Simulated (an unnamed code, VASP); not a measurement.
# One calculation of C, two programs

INCAR

```
ALGO = Normal
EDIFF = 1E-6
ENCUT = 520
GGA = PS
ISIF = 2
ISMEAR = 0
IVDW = 12
LASPH = T
LCHARG = F
LREAL = F
LWAVE = F
NBANDS = 11
NELM = 80
PREC = Accurate
SIGMA = 0.15
```

The input KPOINTS:

```
k-points
0
Gamma
  21 21 12
```

The input POSCAR:

```
C
1.0
    2.4166153542      0.0000000000      0.0000000000
   -1.2083076771      2.0928502879      0.0000000000
    0.0000000000      0.0000000000      3.4705398879
C
2
Direct
    0.3239365790      0.6478731580      0.0000000000
    0.6760634210      0.3521268420      0.0000000000
```

Input for the unnamed code:

```yaml
crystal:
  lattice:
    - [2.4166153542, 0.0, 0.0]
    - [-1.2083076771, 2.0928502879, 0.0]
    - [0.0, 0.0, 3.4705398879]
  atoms:
    - { symbol: C, position: [0.323936579, 0.647873158, 0.0] }
    - { symbol: C, position: [0.676063421, 0.352126842, 0.0] }
basis:
  ecutwfc: 520.0
kpoints:
  mp_grid: { grid: [21, 21, 12] }
hamiltonian:
  xc: pbesol
  pseudopotentials: { kind: paw, paw: { folder: soft_1 } }
  dispersion: d3bj
scf:
  occupations: { method: gaussian, width: 0.15 }
output:
  forces: true
  stress: true
  eigenvalues: true
```

Change from the starting cell: mode 6 frozen in at -0.040 Å, equal normal strain along x, y and z -0.0167.

Alike in both runs: task single point; functional PBEsol; dispersion D3(BJ); k mesh 21 × 21 × 12; occupations gaussian, width 0.15 eV; no spin polarisation.

|  | VASP | unnamed code |
| --- | --- | --- |
| version | VASP 6.6.1 | unnamed code |
| potentials or method | VASP PAW PBE potentials, release 64 (C) | scalar-relativistic, plane waves, PAW |
| plane-wave cutoff (eV) | 520 | 520 |
| valence electrons in the cell | 8 | 8 |

|  | VASP | unnamed code | unnamed code less VASP |
| --- | --- | --- | --- |
| gap on the k mesh at the Fermi level (eV) | none | none | - |
| pressure (GPa) | 19.2 | 18.5 | -0.69 |
| traceless stress, the component that is largest in VASP (GPa) | 21.36 | 20.78 | -0.577 |
| rms of the force components (eV/Å) | 2.542 | 2.541 | -0.0019 |

VASP's potentials were made for PBE, not for PBEsol, and the unnamed code warns of the same on its side. Atom by atom the forces differ by 0.002 eV/Å (rms over components). A gap of «none» marks a metal or a gap that the smearing closes.

Run times:

|  | unnamed code | VASP |
| --- | --- | --- |
| wall time | 20 s | not given |
| run on | 1 thread | 1 core |
| processor | Arm Neoverse N1 | Intel Xeon Platinum 8259CL (Skylake/Cascade Lake) |
| launch command | `dft run input.yaml --threads 1 --pin off --max-ram 2048MiB --backend cpu --events-out ev --progress --plain --runs-dir out` | `mpirun -np 1 vasp_std > vasp.out` |

Each run was timed once on a shared host, so it is rough. A run may also have computed things that aren't shown. The unnamed code was a development build.
